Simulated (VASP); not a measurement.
# BP (Fm-3m) in VASP: a series of runs, part 2 of 2

VASP 6.6.1. The steps go on from the part before.

### Step 3. Single point, PBE

INCAR reads:

```
  PREC = Accurate
  ENCUT = 500
  EDIFF = 1E-6
  ISMEAR = -5
  SIGMA = 0.1
  LREAL = False
  LASPH = True
  NELM = 120
  ALGO = Normal
  ISIF = 2
  LWAVE = False
  LCHARG = False
  GGA = PE
  NBANDS = 11
  GGA_COMPAT = False
```

KPOINTS reads:

```
Automatic mesh
0
Gamma
  8 8 8
```

POSCAR reads:

```
BP
1.0
    0.0000000000      2.1554244777      2.1554244777
    2.1554244777      0.0000000000      2.1554244777
    2.1554244777      2.1554244777      0.0000000000
B P
1 1
Direct
    0.0000000000      0.0000000000      0.0000000000
    0.5000000000      0.5000000000      0.5000000000
```

Potentials or basis: VASP PAW PBE potentials, release 64 (B, P).

On the command line:

```console
$ cat potpaw_PBE.64/B/POTCAR potpaw_PBE.64/P/POTCAR > POTCAR
$ mpirun -np 1 vasp_std > vasp.out
```

OUTCAR:

```text
PREC = Accurate
   ENCUT = 500
   EDIFF = 1E-6
   ISMEAR = -5
   LREAL = False
   LASPH = True
   NELM = 120
   ISIF = 2
   GGA = PE

 ion  position               nearest neighbor table
   1  0.000  0.000  0.000-   2 2.16   2 2.16   2 2.16   2 2.16   2 2.16   2 2.16
   2  0.500  0.500  0.500-   1 2.16   1 2.16   1 2.16   1 2.16   1 2.16   1 2.16

  LATTYP: Found a face centered cubic cell.
 ALAT       =     4.3108489554

  Lattice vectors:

 A1 = (   0.0000000000,   2.1554244777,   2.1554244777)
 A2 = (   2.1554244777,   0.0000000000,   2.1554244777)
 A3 = (   2.1554244777,   2.1554244777,   0.0000000000)

Analysis of symmetry for initial positions (statically):
=====================================================================
 Subroutine PRICEL returns:
 Original cell was already a primitive cell.

 Routine SETGRP: Setting up the symmetry group for a
 face centered cubic supercell.

 Subroutine GETGRP returns: Found 48 space group operations
 (whereof 48 operations were pure point group operations)
 out of a pool of 48 trial point group operations.

The static configuration has the point symmetry O_h .

Analysis of symmetry for dynamics (positions and initial velocities):
=====================================================================
 Subroutine PRICEL returns:
 Original cell was already a primitive cell.

 Routine SETGRP: Setting up the symmetry group for a
 face centered cubic supercell.

 Subroutine GETGRP returns: Found 48 space group operations
 (whereof 48 operations were pure point group operations)
 out of a pool of 48 trial point group operations.

The dynamic configuration has the point symmetry O_h .

 Subroutine INISYM returns: Found 48 space group operations
 (whereof 48 operations are pure point group operations),
 and found     1 'primitive' translations

----------------------------------------------------------------------------------------

                                     Primitive cell

  volume of cell :      20.0276

  direct lattice vectors                    reciprocal lattice vectors
     0.000000000  2.155424478  2.155424478    -0.231972869  0.231972869  0.231972869
     2.155424478  0.000000000  2.155424478     0.231972869 -0.231972869  0.231972869
     2.155424478  2.155424478  0.000000000     0.231972869  0.231972869 -0.231972869

  length of vectors
     3.048230529  3.048230529  3.048230529     0.401788795  0.401788795  0.401788795

  position of ions in fractional coordinates (direct lattice)
     0.000000000  0.000000000  0.000000000
     0.500000000  0.500000000  0.500000000

  ion indices of the primitive-cell ions
   primitive index   ion index
                 1           1
                 2           2

----------------------------------------------------------------------------------------

 KPOINTS: Automatic mesh

Automatic generation of k-mesh.
 Grid dimensions read from file:
 generate k-points for:    8    8    8

 Generating k-lattice:

  Cartesian coordinates                     Fractional coordinates (reciprocal lattice)
    -0.028996609  0.028996609  0.028996609     0.125000000  0.000000000  0.000000000
     0.028996609 -0.028996609  0.028996609     0.000000000  0.125000000  0.000000000
[... 41 lines left out ...]
 [... further k-points ...]
   k-points           NKPTS =     29   k-points in BZ     NKDIM =     29   number of bands    NBANDS=     11
   number of dos      NEDOS =    301   number of ions     NIONS =      2
   total plane-waves  NPLWV =  13824
   dimension x,y,z NGX =    24 NGY =   24 NGZ =   24
   dimension x,y,z NGXF=    48 NGYF=   48 NGZF=   48
   ions per type =               1   1
   NGX,Y,Z   is equivalent  to a cutoff of  13.09, 13.09, 13.09 a.u.
   NGXF,Y,Z  is equivalent  to a cutoff of  26.18, 26.18, 26.18 a.u.
 SYSTEM =  unknown system
   PREC   = accura    normal or accurate (medium, high low for compatibility)
   ISTART =      0    job   : 0-new  1-cont  2-samecut
   ICHARG =      2    charge: 1-file 2-atom 10-const
   ISPIN  =      1    spin polarized calculation?
   LNONCOLLINEAR =      F non collinear calculations
   LSORBIT =      F    spin-orbit coupling
   LASPH  =      T    aspherical Exc in radial PAW
   ENCUT  =  500.0 eV  36.75 Ry    6.06 a.u.   5.56  5.56  5.56*2*pi/ulx,y,z
   NELM   =    120;   NELMIN=  2; NELMDL= -5     # of ELM steps
   EDIFF  = 0.1E-05   stopping-criterion for ELM
   LREAL  =      F    real-space projection
   EDIFFG = 0.1E-04   stopping-criterion for IOM
   NSW    =      0    number of steps for IOM
   IBRION =     -1    ionic relax: 0-MD 1-quasi-New 2-CG
   NFREE  =      0    steps in history (QN), initial steepest desc. (CG)
   ISIF   =      2    stress and relaxation
   ISYM   =      2    0-nonsym 1-usesym 2-fastsym
   POTIM  = 0.5000    time-step for ionic-motion
   TEBEG  =    0.0;   TEEND  =   0.0 temperature during run
   PSTRESS=    0.0 pullay stress
   NELECT =       8.0000    total number of electrons
   NUPDOWN=      -1.0000    fix difference up-down
   EMIN   =  10.00;   EMAX   =-10.00  energy-range for DOS
   EFERMI =   0.00;   METHOD = LEGACY
   ISMEAR =    -5;   SIGMA  =   0.10  broadening in eV -4-tet -1-fermi 0-gaus
   EFERMI_NEDOS =   21; number of points for ismear=-14 and -15
   IALGO  =     38    algorithm
   IMIX   =      4    mixing-type and parameters
     AMIX     =   0.40;   BMIX     =  1.00
     AMIX_MAG =   1.60;   BMIX_MAG =  1.00
  volume/ion in A,a.u.               =      10.01        67.58
  Fermi-wavevector in a.u.,A,eV,Ry     =   1.205671  2.278387 19.777996  1.453642
  Thomas-Fermi vector in A             =   2.341360
   LORBIT       =      0    0 simple, 1 ext, 2 COOP (PROOUT), +10 PAW based schemes
   GGA     = PE    functional components
   LHFCALC =     F    Hartree Fock is set to
   AEXX    =    0.0000 exact exchange contribution
   IVDW    =     0    specifies the selected vdW correction
   LEPSILON=     F    determine dielectric tensor
   LRPA    =     F    only Hartree local field effects (RPA)
 non-spin polarized calculation
 Fermi weights with tetrahedron method with Bloechl corrections
  energy-cutoff  :      500.00
  volume of cell :       20.03
 maximum number of plane-waves:       531
 NGX is ok and might be reduce to    24

 number of electron       8.0000000 magnetization

 Free energy of the ion-electron system (eV)
  ---------------------------------------------------
  ext. energy  EPLUGINS =         0.00000000
  ---------------------------------------------------
  free energy    TOTEN  =       -10.82118072 eV

  energy without entropy =      -10.82118072  energy(sigma->0) =      -10.82118072

 E-fermi :   9.7205     XC(G=0): -11.9683

 val. band max:       10.4280800068   @ k =   0.5000   0.0000   0.0000
 cond. band min:       9.4281076334   @ k =  -0.3750   0.3750   0.0000
 fundamental gap:     -0.9999723733
 Fermi energy:         9.7204681164

 k-point     1 :       0.0000    0.0000    0.0000
  band No.  band energies     occupation
      1      -7.1876      2.00000
      2       9.7987      1.99423
      3       9.7987      1.22877
      4       9.7987      1.05950
      5      16.4054      0.00000
      6      17.7082      0.00000
      7      17.7082      0.00000
      8      17.7082      0.00000
      9      18.4548      0.00000
     10      18.4548      0.00000
     11      18.4548      0.00000
[... 309 lines left out ...]
 k-point    24 :      -0.3750    0.2500    0.1250
  band No.  band energies     occupation
      1      -1.8328      2.00000
      2      -0.0520      2.00000
      3       5.8048      2.00000
      4       6.2313      2.00000
      5      12.3913     -0.00039
      6      13.2938      0.00000
      7      19.4464      0.00000
      8      19.7477      0.00000
      9      21.8510      0.00000
     10      22.1078      0.00000
     11      26.4755      0.00000

 [... further k-points ...]

------------------------ aborting loop because EDIFF is reached ----------------------------------------

  FORCE on cell =-STRESS in cart. coord.  units (eV):
  Direction    XX          YY          ZZ          XY          YZ          ZX
  --------------------------------------------------------------------------------------
  -------------------------------------------------------------------------------------
  Total       -0.0735509     -0.0735509     -0.0735509     -0.0000000      0.0000000      0.0000000
  in kB       -5.8839649     -5.8839649     -5.8839649     -0.0000000      0.0000000      0.0000000
  external PRESSURE =      -5.8839649 kB  Pullay stress =       0.0000000 kB

 VOLUME and BASIS-vectors are now :
 -----------------------------------------------------------------------------
  energy-cutoff  :      500.00
  volume of cell :       20.03
      direct lattice vectors                 reciprocal lattice vectors
     0.000000000  2.155424478  2.155424478    -0.231972869  0.231972869  0.231972869
     2.155424478  0.000000000  2.155424478     0.231972869 -0.231972869  0.231972869
     2.155424478  2.155424478  0.000000000     0.231972869  0.231972869 -0.231972869

 POSITION                                       TOTAL-FORCE (eV/Angst)
 -----------------------------------------------------------------------------------
      0.00000      0.00000      0.00000         0.000000     -0.000000      0.000000
      2.15542      2.15542      2.15542        -0.000000      0.000000     -0.000000
 -----------------------------------------------------------------------------------
    total drift:                                0.000000     -0.000000     -0.000000

  FREE ENERGIE OF THE ION-ELECTRON SYSTEM (eV)
  ---------------------------------------------------
  free  energy   TOTEN  =       -10.8211807203 eV

  energy  without entropy=      -10.8211807203  energy(sigma->0) =      -10.82118072
```

It took 9.5 s on 1 thread of Intel Xeon 8259CL, shared host; peak memory 0.13 GiB.

Results:

| Item | Value |
| --- | --- |
| Free energy | -10.8212 eV |
| Pressure | -0.6 GPa |
| Band gap on the k mesh | zero (bands 4 and 5 overlap by 4.11 eV) |

Caveat: the structure was generated, so it needn't be the stable form of BP; tetrahedron occupations give inexact forces and stress in metals.

### Step 4. Single point, PBE

INCAR reads:

```
PREC = Accurate ; ENCUT = 500
EDIFF = 1E-6 ; ISMEAR = 1
SIGMA = 0.05 ; LREAL = F
LASPH = T ; NELM = 120
ALGO = Normal ; ISIF = 2
LWAVE = F ; LCHARG = F
GGA = PE ; NBANDS = 11
GGA_COMPAT = F
```

KPOINTS reads:

```
regular mesh
0
Gamma
  8 8 8
```

POSCAR is that of step 3.

On the command line:

```console
$ cat potpaw_PBE.64/B/POTCAR potpaw_PBE.64/P/POTCAR > POTCAR
$ mpirun -np 1 vasp_std > vasp.out
```

Wall time 9.6 s (1 thread of Intel Xeon 8259CL, shared host); peak memory 0.13 GiB.

It converged, with:

```
Free energy            : -10.7678 eV
Pressure               : -0.4 GPa
Band gap on the k mesh : zero (bands 4 and 5 overlap by 4.11 eV)
```

Levels at points of the mesh, in eV from the Fermi level:
| k point | band 2 | band 3 | band 4 | band 5 | band 6 | band 7 |
| --- | --- | --- | --- | --- | --- | --- |
| (0.00, 0.00, 0.00) | 0.11 | 0.11 | 0.11 | 6.71 | 8.02 | 8.02 |
| (0.50, 0.00, 0.00) | -10.56 | 0.74 | 0.74 | 1.27 | 1.27 | 5.23 |
| (0.50, 0.50, 0.00) | -8.97 | -4.17 | -4.17 | -2.70 | 2.70 | 12.19 |

Caveat: the structure was generated, so it needn't be the stable form of BP.

### Step 5. Summary

| k mesh | smearing | gap on the mesh (eV) | pressure (GPa) |
| --- | --- | --- | --- |
| 5 × 5 × 5 | fermi-dirac 0.02 eV | none | 4.6 |
| 8 × 8 × 8 | tetrahedron | none | -0.6 |
| 8 × 8 × 8 | methfessel-paxton 0.05 eV | none | -0.4 |

Alike in all rows: task single point; level PBE; potentials or basis VASP PAW PBE potentials, release 64 (B, P); no spin polarisation; cell as given; cutoff (eV) 500.

Caveats: some runs use coarse meshes; the structure was generated, so it needn't be the stable form of BP; tetrahedron occupations give inexact forces and stress in metals (at least some runs).

Total energies depend on the potentials used, so only differences within one code and one set of settings carry meaning.

The gap in the log of VASP goes by the Fermi energy; the results here count the filled bands.